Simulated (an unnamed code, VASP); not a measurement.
## O: VASP beside the unnamed code

File INCAR:

```
PREC = Accurate
ENCUT = 520
EDIFF = 1E-6
ISMEAR = -1
SIGMA = 0.05
LREAL = F
LASPH = T
NELM = 150
ALGO = Normal
ISIF = 2
LWAVE = F
LCHARG = T
ISPIN = 2
MAGMOM = 1 1
LORBIT = 11
GGA = PE
LELF = T
LVHAR = T
NBANDS = 17
```

The input KPOINTS:

```
Automatic mesh
0
Gamma
  10 10 8
```

File POSCAR:

```
O
1.0
    2.7529991861     -1.6050449429      0.0000000000
    2.7529991861      1.6050449429      0.0000000000
   -2.3118560315      0.0000000000      3.5211882362
O
2
Direct
    0.0254538300      0.0254538300      0.1555740200
    0.9745461700      0.9745461700      0.8444259800
```

Input for the unnamed code:

```yaml
crystal:
  lattice:
    - [2.7529991861, -1.6050449429, 0.0]
    - [2.7529991861, 1.6050449429, 0.0]
    - [-2.3118560315, 0.0, 3.5211882362]
  atoms:
    - { symbol: O, position: [0.02545383, 0.02545383, 0.15557402], spin: 1.0 }
    - { symbol: O, position: [0.97454617, 0.97454617, 0.84442598], spin: 1.0 }
magnetization:
  spin_polarized: true
kpoints:
  mp_grid: { grid: [10, 10, 8] }
scf:
  occupations: { method: fermi_dirac, width: 0.05 }
  lower_state_search: "off"
hamiltonian:
  xc: pbe
  pseudopotentials: { kind: paw }
output:
  forces: true
  stress: true
  eigenvalues: true
  populations: true
  write_density: true
  write_potential: true
  elf: true
  volumetric_format: npy
```

Change from the starting cell: volume scaled by 0.9, PAW files.

Alike in both runs: task single point; functional PBE; k mesh 10 × 10 × 8; occupations fermi-dirac, width 0.05 eV; collinear spin.

```csv
,VASP,unnamed code
version,VASP 6.6.1,unnamed code
potentials or method,"VASP PAW PBE potentials, release 64 (O)","PAW with the unnamed code's default frozen-core files, scalar-relativistic"
plane-wave cutoff (eV),520,420
valence electrons in the cell,12,12
```

The unnamed code gave:

| Item | Value |
| --- | --- |
| pressure (GPa) | 8.2 |
| traceless stress, the component that is largest in VASP (GPa) | 9.02 |
| rms of the force components (eV/Å) | 1.670 |
| net moment per atom (μB) | 1.00 |
| size of the moment on the site where the two differ most (μB) | 0.53 |

Problem. Estimate VASP's values.

Solution. Pressure (GPa): 11.2; traceless stress, the component that is largest in VASP (GPa): 14.34; rms of the force components (eV/Å): 2.636; net moment per atom (μB): 1.00; size of the moment on the site where the two differ most (μB): 0.80.

Site moments also hang on the region over which each program counts them. Atom by atom the forces differ by 0.966 eV/Å (rms over components).

Noted on VASP's run: the standard files for N, O and F lose accuracy on very short bonds.

Cost of the runs:

- unnamed code: 17 s of wall time on 1 thread of an Arm Neoverse V1, started by `dft run input.yaml --threads 1 --pin off --max-ram 3072MiB --backend cpu --events-out ev --progress --plain --runs-dir out`.

Each time is that of a single run on a host shared with other jobs, which can slow it. A run may also have computed things that aren't shown. The unnamed code was a development build.
